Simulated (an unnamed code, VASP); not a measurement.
## Two plane-wave programs on Se

```
Se
1.0
     1.85650    1.07185    5.83485
    -1.85650    1.07185    5.83485
     0.00000   -2.14370    5.83485
Se
3
Direct
  0.00000 0.00000 0.00000
  0.24371 0.24371 0.24371
  0.75629 0.75629 0.75629
```

Alike in both runs: functional PBEsol; k mesh 6 × 6 × 6; occupations gaussian, width 0.1 eV; no spin polarisation.

The unnamed code relaxed the structure, and its values are those at the end. VASP's run is a single point on that final structure, the one shown.

|  | VASP | unnamed code |
| --- | --- | --- |
| version | VASP 6.6.1 | unnamed code |
| potentials or method | VASP PAW PBE potentials, release 64 (Se) | scalar-relativistic, plane waves, PAW |
| plane-wave cutoff (eV) | 520 | 420 |
| valence electrons in the cell | 18 | 48 |

```tsv
	VASP	unnamed code	unnamed code less VASP
gap on the k mesh at the Fermi level (eV)	none	none	-
pressure (GPa)	0.1	0.0	-0.13
rms of the force components (eV/Å)	0.004	0.012	+0.0081
```

VASP's potentials were made for PBE, not for PBEsol. A gap of «none» marks a metal or a gap that the smearing closes. With one functional, cell and mesh, what is left measures potentials, basis and numerics. VASP's potentials hold 18 valence electrons a cell and the unnamed code's 48, so a difference there can come from the potentials and not from the codes.
